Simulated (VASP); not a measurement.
Pb: single point with PBE

The system is Pb.

```
CELL_PARAMETERS angstrom
0.00000 2.52048 2.52048
2.52048 0.00000 2.52048
2.52048 2.52048 0.00000
ATOMIC_POSITIONS crystal
Pb 0.00000 0.00000 0.00000
```

```json
{
 "Program": "VASP 6.6.1",
 "Task": "single point",
 "Functional": "PBE",
 "Potentials or basis": "VASP PAW PBE potentials, release 64 (Pb_d)",
 "Cutoff": "500 eV",
 "k mesh": "14 × 14 × 14",
 "Occupations": "gaussian, width 0.1 eV",
 "Spin": "no spin polarisation"
}
```

```yaml
Pressure: 0.0 GPa
Band_gap_on_the_k_mesh: zero (bands 7 and 8 overlap by 8.44 eV)
```

Levels at points of the mesh, in eV from the Fermi level:
```tsv
k point	band 5	band 6	band 7	band 8	band 9	band 10
(0.00, 0.00, 0.00)	-16.93	-11.40	6.99	6.99	6.99	9.72
(0.50, 0.00, 0.00)	-16.81	-8.09	-3.95	5.28	5.28	8.99
(0.50, 0.50, 0.00)	-16.78	-6.80	-3.07	1.98	1.98	5.22
```

Wall time 16 s on 1 thread of Intel Xeon 8481C, with other jobs on the host, peak memory 0.18 GiB.

Caveat: spin-orbit coupling is left out, which moves the levels of the heavy elements.
